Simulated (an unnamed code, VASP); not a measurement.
## Ge4W in VASP and in the unnamed code

Contents of INCAR:

```
  PREC = Accurate
  ENCUT = 600
  EDIFF = 1E-6
  ISMEAR = 0
  SIGMA = 0.1
  LREAL = False
  LASPH = True
  NELM = 60
  ALGO = Fast
  ISIF = 3
  LWAVE = False
  LCHARG = False
  GGA = PE
  IBRION = 2
  NSW = 100
  EDIFFG = -0.01
```

The input KPOINTS:

```
regular mesh
0
Gamma
  10 10 10
```

The input POSCAR:

```
Ge4W
1.0
   -2.9617490394      2.9617490394      2.9617490394
    2.9617490394     -2.9617490394      2.9617490394
    2.9617490394      2.9617490394     -2.9617490394
Ge W
4 1
Direct
    0.0000000000      0.0000000000      0.5000000000
    0.0000000000      0.5000000000      0.0000000000
    0.5000000000      0.0000000000      0.0000000000
    0.5000000000      0.5000000000      0.5000000000
    0.0000000000      0.0000000000      0.0000000000
```

Input for the unnamed code:

```yaml
crystal:
  lattice:
    - [-2.9617490394, 2.9617490394, 2.9617490394]
    - [2.9617490394, -2.9617490394, 2.9617490394]
    - [2.9617490394, 2.9617490394, -2.9617490394]
  atoms:
    - { symbol: Ge, position: [0.0, 0.0, 0.5] }
    - { symbol: Ge, position: [0.0, 0.5, 0.0] }
    - { symbol: Ge, position: [0.5, 0.0, 0.0] }
    - { symbol: Ge, position: [0.5, 0.5, 0.5] }
    - { symbol: W, position: [0.0, 0.0, 0.0] }
basis:
  ecutwfc: 420
kpoints:
  mp_grid: { grid: [10, 10, 10] }
hamiltonian:
  xc: pbe
scf:
  occupations: { method: gaussian, width: 0.1 }
output:
  forces: true
  stress: true
  eigenvalues: true
relax:
  adjacent_minimum: "off"
  f_tol: 0.01
  max_steps: 80
  cell: { stress_tol: 0.05 }
```

Change from the starting cell: species swapped into the MnGa4 type (Im-3m, No. 229).

Alike in both runs: task relaxation of cell and atoms; functional PBE; k mesh 10 × 10 × 10; occupations gaussian, width 0.1 eV; no spin polarisation.

```csv
,VASP,unnamed code
version,VASP 6.6.1,unnamed code
potentials or method,"VASP PAW PBE potentials, release 64 (Ge_d, W_sv)","scalar-relativistic, plane waves, PAW"
plane-wave cutoff (eV),600,420
valence electrons in the cell,70,70
```

```tsv
	VASP	unnamed code	unnamed code less VASP
gap on the k mesh at the Fermi level, each at its own relaxed structure (eV)	none	none	-
relaxed volume (Å³/atom)	20.77	20.76	-0.016
relaxed length of the cell vector where the two differ most in proportion (Å)	5.129	5.128	-0.0013
```

A gap of «none» marks a metal or a gap that the smearing closes.

Neither program's run includes spin-orbit coupling.

How long it took:

|  | VASP | unnamed code |
| --- | --- | --- |
| wall time | not given | 30 s |
| run on | 1 core | 1 thread |
| processor | virtual AMD Turin | Intel Xeon Platinum 8375C (Ice Lake) |
| launch command | `mpirun -np 1 vasp_std > vasp.out` | `dft run input.yaml --threads 1 --pin off --max-ram 2048MiB --backend cpu --events-out ev --progress --plain --runs-dir out` |

Each run was timed once on a shared host, so it is rough. The unnamed code's time covers its whole relaxation, of 4 steps. The unnamed code was a development build.
